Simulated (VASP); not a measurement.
# SiN (Pm-3m) in VASP: relaxation of cell and atoms with PBE

Aim: the relaxation of cell and atoms of SiN with PBE.

Everything below comes from runs of VASP 6.6.1. Logs are shortened: lines on timing, memory, paths and dates and some standing lists are left out, and cuts for length are marked.

## 1. The cell of the first run

It takes space group Pm-3m (No. 221, cubic). Conventional cell: a = 3.099 Å, b = 3.099 Å, c = 3.099 Å, α = 90.00°, β = 90.00°, γ = 90.00°. Within 3.5 Å of Si (site symmetry m-3m) lie 8 N at 2.68 Å and 6 Si at 3.10 Å. N (site symmetry m-3m) has 8 Si at 2.68 Å and 6 N at 3.10 Å within 3.5 Å.

The cell was generated, and may not be a known phase.

## 2. Relaxation of cell and atoms, PBE

The input, INCAR:

```
SYSTEM = SiN
PREC     = Accurate       ! precision mode
ENCUT    = 600            ! plane-wave cutoff, eV
EDIFF    = 1E-7           ! SCF threshold, eV
ISMEAR   = 0              ! smearing method
SIGMA    = 0.2            ! smearing width, eV
LREAL    = .False.        ! projectors in reciprocal space
LASPH    = .True.         ! aspherical terms in the spheres
NELM     = 120            ! most SCF steps
ALGO     = Normal         ! electronic algorithm
ISIF     = 3              ! what is computed and relaxed
LWAVE    = .False.        ! write WAVECAR
LCHARG   = .False.        ! write CHGCAR
GGA      = PE             ! functional
IBRION   = 2              ! ionic algorithm
NSW      = 36             ! ionic steps
EDIFFG   = -0.08          ! ionic threshold
GGA_COMPAT= .False.      
NELMIN   = 4
```

The input, KPOINTS:

```
regular mesh
0
Gamma
  6 6 6
  0 0 0
```

The input, POSCAR:

```
SiN
1.0
    3.0988246500      0.0000000000      0.0000000000
    0.0000000000      3.0988246500      0.0000000000
    0.0000000000      0.0000000000      3.0988246500
Si N
1 1
Direct
    0.5000000000      0.5000000000      0.5000000000
    0.0000000000      0.0000000000      0.0000000000
```

Potentials or basis: VASP PAW PBE potentials, release 64 (Si, N).

On the command line:

```console
> cat potpaw_PBE.64/Si/POTCAR potpaw_PBE.64/N/POTCAR > POTCAR
> mpirun -np 1 vasp_std > vasp.out
```

OUTCAR:

```text
SYSTEM = SiN
   PREC = Accurate
   ENCUT = 600
   EDIFF = 1E-7
   ISMEAR = 0
   LREAL = .False.
   LASPH = .True.
   NELM = 120
   ISIF = 3
   GGA = PE
   IBRION = 2
   NSW = 36
   EDIFFG = -0.08
   NELMIN = 4

 ion  position               nearest neighbor table
   1  0.500  0.500  0.500-
   2  0.000  0.000  0.000-

  LATTYP: Found a simple cubic cell.
 ALAT       =     3.0988246500

  Lattice vectors:

 A1 = (   3.0988246500,   0.0000000000,   0.0000000000)
 A2 = (   0.0000000000,   3.0988246500,   0.0000000000)
 A3 = (   0.0000000000,   0.0000000000,   3.0988246500)

Analysis of symmetry for initial positions (statically):
=====================================================================
 Subroutine PRICEL returns:
 Original cell was already a primitive cell.

 Routine SETGRP: Setting up the symmetry group for a
 simple cubic supercell.

 Subroutine GETGRP returns: Found 48 space group operations
 (whereof 48 operations were pure point group operations)
 out of a pool of 48 trial point group operations.

The static configuration has the point symmetry O_h .

Analysis of symmetry for dynamics (positions and initial velocities):
=====================================================================
 Subroutine PRICEL returns:
 Original cell was already a primitive cell.

 Routine SETGRP: Setting up the symmetry group for a
 simple cubic supercell.

 Subroutine GETGRP returns: Found 48 space group operations
 (whereof 48 operations were pure point group operations)
 out of a pool of 48 trial point group operations.

The dynamic configuration has the point symmetry O_h .

 Subroutine INISYM returns: Found 48 space group operations
 (whereof 48 operations are pure point group operations),
 and found     1 'primitive' translations

----------------------------------------------------------------------------------------

                                     Primitive cell

  volume of cell :      29.7571

  direct lattice vectors                    reciprocal lattice vectors
     3.098824650  0.000000000  0.000000000     0.322702996  0.000000000  0.000000000
     0.000000000  3.098824650  0.000000000     0.000000000  0.322702996  0.000000000
     0.000000000  0.000000000  3.098824650     0.000000000  0.000000000  0.322702996

  length of vectors
     3.098824650  3.098824650  3.098824650     0.322702996  0.322702996  0.322702996

  position of ions in fractional coordinates (direct lattice)
     0.500000000  0.500000000  0.500000000
     0.000000000  0.000000000  0.000000000

  ion indices of the primitive-cell ions
   primitive index   ion index
                 1           1
                 2           2

----------------------------------------------------------------------------------------

 KPOINTS: regular mesh

Automatic generation of k-mesh.
 Grid dimensions read from file:
 generate k-points for:    6    6    6

 Generating k-lattice:

  Cartesian coordinates                     Fractional coordinates (reciprocal lattice)
     0.053783833  0.000000000  0.000000000     0.166666667  0.000000000  0.000000000
     0.000000000  0.053783833  0.000000000     0.000000000  0.166666667  0.000000000
     0.000000000  0.000000000  0.053783833     0.000000000  0.000000000  0.166666667

  Length of vectors
     0.053783833  0.053783833  0.053783833

  Shift w.r.t. Gamma in fractional coordinates (k-lattice)
     0.000000000  0.000000000  0.000000000

 Subroutine IBZKPT returns following result:
 ===========================================

 Found     20 irreducible k-points:

 Following reciprocal coordinates:
            Coordinates               Weight
  0.000000  0.000000  0.000000      1.000000
  0.166667  0.000000  0.000000      6.000000
  0.333333  0.000000  0.000000      6.000000
  0.500000  0.000000  0.000000      3.000000
  0.166667  0.166667  0.000000     12.000000
  0.333333  0.166667  0.000000     24.000000
[... 12 lines left out ...]
  0.500000  0.500000  0.333333      6.000000
  0.500000  0.500000  0.500000      1.000000
   k-points           NKPTS =     20   k-points in BZ     NKDIM =     20   number of bands    NBANDS=      8
   number of dos      NEDOS =    301   number of ions     NIONS =      2
   total plane-waves  NPLWV =  21952
   dimension x,y,z NGX =    28 NGY =   28 NGZ =   28
   dimension x,y,z NGXF=    56 NGYF=   56 NGZF=   56
   ions per type =               1   1
   NGX,Y,Z   is equivalent  to a cutoff of  15.02, 15.02, 15.02 a.u.
   NGXF,Y,Z  is equivalent  to a cutoff of  30.04, 30.04, 30.04 a.u.
 SYSTEM =  SiN
   PREC   = accura    normal or accurate (medium, high low for compatibility)
   ISTART =      0    job   : 0-new  1-cont  2-samecut
   ICHARG =      2    charge: 1-file 2-atom 10-const
   ISPIN  =      1    spin polarized calculation?
   LNONCOLLINEAR =      F non collinear calculations
   LSORBIT =      F    spin-orbit coupling
   LASPH  =      T    aspherical Exc in radial PAW
   ENCUT  =  600.0 eV  44.10 Ry    6.64 a.u.   6.19  6.19  6.19*2*pi/ulx,y,z
   NELM   =    120;   NELMIN=  4; NELMDL= -5     # of ELM steps
   EDIFF  = 0.1E-06   stopping-criterion for ELM
   LREAL  =      F    real-space projection
   EDIFFG = -.8E-01   stopping-criterion for IOM
   NSW    =     36    number of steps for IOM
   IBRION =      2    ionic relax: 0-MD 1-quasi-New 2-CG
   NFREE  =      1    steps in history (QN), initial steepest desc. (CG)
   ISIF   =      3    stress and relaxation
   ISYM   =      2    0-nonsym 1-usesym 2-fastsym
   POTIM  = 0.5000    time-step for ionic-motion
   TEBEG  =    0.0;   TEEND  =   0.0 temperature during run
   PSTRESS=    0.0 pullay stress
   NELECT =       9.0000    total number of electrons
   NUPDOWN=      -1.0000    fix difference up-down
   EMIN   =  10.00;   EMAX   =-10.00  energy-range for DOS
   EFERMI =   0.00;   METHOD = LEGACY
   ISMEAR =     0;   SIGMA  =   0.20  broadening in eV -4-tet -1-fermi 0-gaus
   EFERMI_NEDOS =   21; number of points for ismear=-14 and -15
   IALGO  =     38    algorithm
   IMIX   =      4    mixing-type and parameters
     AMIX     =   0.40;   BMIX     =  1.00
     AMIX_MAG =   1.60;   BMIX_MAG =  1.00
  volume/ion in A,a.u.               =      14.88       100.41
  Fermi-wavevector in a.u.,A,eV,Ry     =   1.098901  2.076622 16.430177  1.207584
  Thomas-Fermi vector in A             =   2.235287
   LORBIT       =      0    0 simple, 1 ext, 2 COOP (PROOUT), +10 PAW based schemes
   GGA     = PE    functional components
   LHFCALC =     F    Hartree Fock is set to
   AEXX    =    0.0000 exact exchange contribution
   IVDW    =     0    specifies the selected vdW correction
   LEPSILON=     F    determine dielectric tensor
   LRPA    =     F    only Hartree local field effects (RPA)
 conjugate gradient relaxation of ions
 non-spin polarized calculation
 Gauss-broadening in eV      SIGMA  =   0.20
  energy-cutoff  :      600.00
  volume of cell :       29.76
 maximum number of plane-waves:      1021
 NGX is ok and might be reduce to    28

--------------------------------------- Ionic step        1  -------------------------------------------

 number of electron       9.0000000 magnetization

 Free energy of the ion-electron system (eV)
  ---------------------------------------------------
  ext. energy  EPLUGINS =         0.00000000
  ---------------------------------------------------
  free energy    TOTEN  =        -9.77229406 eV

  energy without entropy =       -9.74151794  energy(sigma->0) =       -9.75690600

------------------------ aborting loop because EDIFF is reached ----------------------------------------

  FORCE on cell =-STRESS in cart. coord.  units (eV):
  Direction    XX          YY          ZZ          XY          YZ          ZX
  --------------------------------------------------------------------------------------
  -------------------------------------------------------------------------------------
  Total       -5.1638137     -5.1638137     -5.1638137      0.0000000     -0.0000000      0.0000000
  in kB     -278.0290273   -278.0290273   -278.0290273      0.0000000     -0.0000000      0.0000000
  external PRESSURE =    -278.0290273 kB  Pullay stress =       0.0000000 kB
[... 21 lines left out ...]
  energy  without entropy=       -9.7415179409  energy(sigma->0) =       -9.75690600

--------------------------------------- Ionic step        2  -------------------------------------------

 number of electron       8.9999999 magnetization

 E-fermi :   9.5260     XC(G=0): -12.0312

 val. band max:        9.4962615417   @ k =   0.5000   0.3333   0.0000
 cond. band min:       9.5533659682   @ k =   0.3333   0.3333   0.3333
 fundamental gap:      0.0571044265
 Fermi energy:         9.5260317478

 k-point     1 :       0.0000    0.0000    0.0000
  band No.  band energies     occupation
      1      -8.3895      2.00000
      2       6.3064      2.00000
      3       7.5333      2.00000
      4       7.5333      2.00000
      5       7.5333      2.00000
      6      15.2608      0.00000
      7      15.2608      0.00000
      8      19.9145      0.00000
[... 240 lines left out ...]
  energy  without entropy=      -11.2324780405  energy(sigma->0) =      -11.24288766

--------------------------------------- Ionic step        3  -------------------------------------------

 number of electron       9.0000000 magnetization

 Free energy of the ion-electron system (eV)
  ---------------------------------------------------
  ext. energy  EPLUGINS =         0.00000000
  ---------------------------------------------------
  free energy    TOTEN  =       -11.35486858 eV

  energy without entropy =      -11.33553729  energy(sigma->0) =      -11.34520294

 E-fermi :  11.0625     XC(G=0): -12.5116

 val. band max:       10.9678846330   @ k =   0.3333   0.3333   0.1667
 cond. band min:      11.2245676804   @ k =   0.5000   0.5000   0.0000
 fundamental gap:      0.2566830474
 Fermi energy:        11.0624961884

 k-point     1 :       0.0000    0.0000    0.0000
  band No.  band energies     occupation
      1      -8.0456      2.00000
      2       8.6521      2.00000
      3       8.7622      2.00000
      4       8.7622      2.00000
      5       8.7622      2.00000
      6      16.5378      0.00000
      7      16.5378      0.00000
      8      22.6483      0.00000
[... 236 lines left out ...]
  FREE ENERGIE OF THE ION-ELECTRON SYSTEM (eV)
  ---------------------------------------------------
  free  energy   TOTEN  =       -11.3548685848 eV

  energy  without entropy=      -11.3355372879  energy(sigma->0) =      -11.34520294

 reached required accuracy - stopping structural energy minimisation
```

Wall time 37 s (1 thread of Intel Xeon (Emerald Rapids), shared host); peak memory 0.15 GiB.

What came out:

* Free energy: -11.3549 eV
* Relaxed volume: 9.00 Å³/atom
* Relaxed cell: a = 2.621 Å, b = 2.621 Å, c = 2.621 Å, α = 90.00°, β = 90.00°, γ = 90.00°
* Space group after relaxing (to 0.1 Å): Pm-3m (No. 221)
* Energy gained by relaxing: 791.3 meV/atom
* Ionic steps: 3
* Pressure after relaxing: -1.0 GPa
* Band gap on the k mesh: zero (an odd number of electrons rules out a gap without spin polarisation)

The path:
| step | energy change (eV) | largest force (eV/Å) | pressure (GPa) | volume (Å³) |
| --- | --- | --- | --- | --- |
| 1 | 0.0000 | 0.0000 | -27.80 | 29.76 |
| 2 | -1.4810 | 0.0000 | -13.89 | 19.97 |
| 3 | -1.5826 | 0.0000 | -1.00 | 18.00 |

Final structure:
```
CELL_PARAMETERS angstrom
2.62090 0.00000 0.00000
0.00000 2.62090 0.00000
0.00000 0.00000 2.62090
ATOMIC_POSITIONS crystal
Si 0.50000 0.50000 0.50000
N 0.00000 0.00000 0.00000
```

Caveat: the volume moved by over 15 % at a fixed basis, so the end points are rough; an odd number of electrons without spin polarisation forces a metal; a magnetic or distorted state may lie lower.

The gap in the log of VASP goes by the Fermi energy; the results here count the filled bands.